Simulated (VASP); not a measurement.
Here is a VASP 6.6.1 calculation.

Contents of INCAR:

```
PREC = Accurate
ENCUT = 600
EDIFF = 1E-6
ISMEAR = -1
SIGMA = 0.1
LREAL = F
LASPH = T
NELM = 60
ALGO = Normal
ISIF = 3
LWAVE = F
LCHARG = F
GGA = PS
IBRION = 2
NSW = 80
EDIFFG = -0.01
```

File KPOINTS:

```
Automatic mesh
0
Gamma
  11 11 11
```

The input POSCAR:

```
Ni
1.0
    0.0000000000      2.4534603088      2.4534603088
    2.4534603088      0.0000000000      2.4534603088
    2.4534603088      2.4534603088      0.0000000000
Ni
2
Direct
    0.1250000000      0.1250000000      0.1250000000
    0.8750000000      0.8750000000      0.8750000000
```

Potentials or basis: VASP PAW PBE potentials, release 64 (Ni).

Run with:

```console
$ cat potpaw_PBE.64/Ni/POTCAR > POTCAR
$ mpirun -np 1 vasp_std > vasp.out
```

Predict the relaxed volume.

15.64 Å³/atom.

What does it give for the space group after relaxing (to 0.05 Å)?

Fd-3m (No. 227).

Predict the relaxed cell.

a = 3.536 Å, b = 3.536 Å, c = 3.536 Å, α = 60.00°, β = 60.00°, γ = 60.00°.

Predict the band gap on the k mesh.

zero (band 10 reaches 4.99 eV, above the bottom of band 11 at 4.68 eV).

Final structure:
```
Ni
1.0
     0.00000    2.50064    2.50064
     2.50064    0.00000    2.50064
     2.50064    2.50064    0.00000
Ni
2
Direct
  0.12500 0.12500 0.12500
  0.87500 0.87500 0.87500
```

Caveat: the PAW data sets were made with another functional, which shifts forces and pressure a little; the run has no spin polarisation. Spin polarisation is off, so any magnetic state and its effect on volume and gap are missing.

The PBEsol cell relaxation behind this (2 atoms in its input) took 81 s on one MPI rank of Intel Xeon 8259CL. The host was shared, so the time is rough.
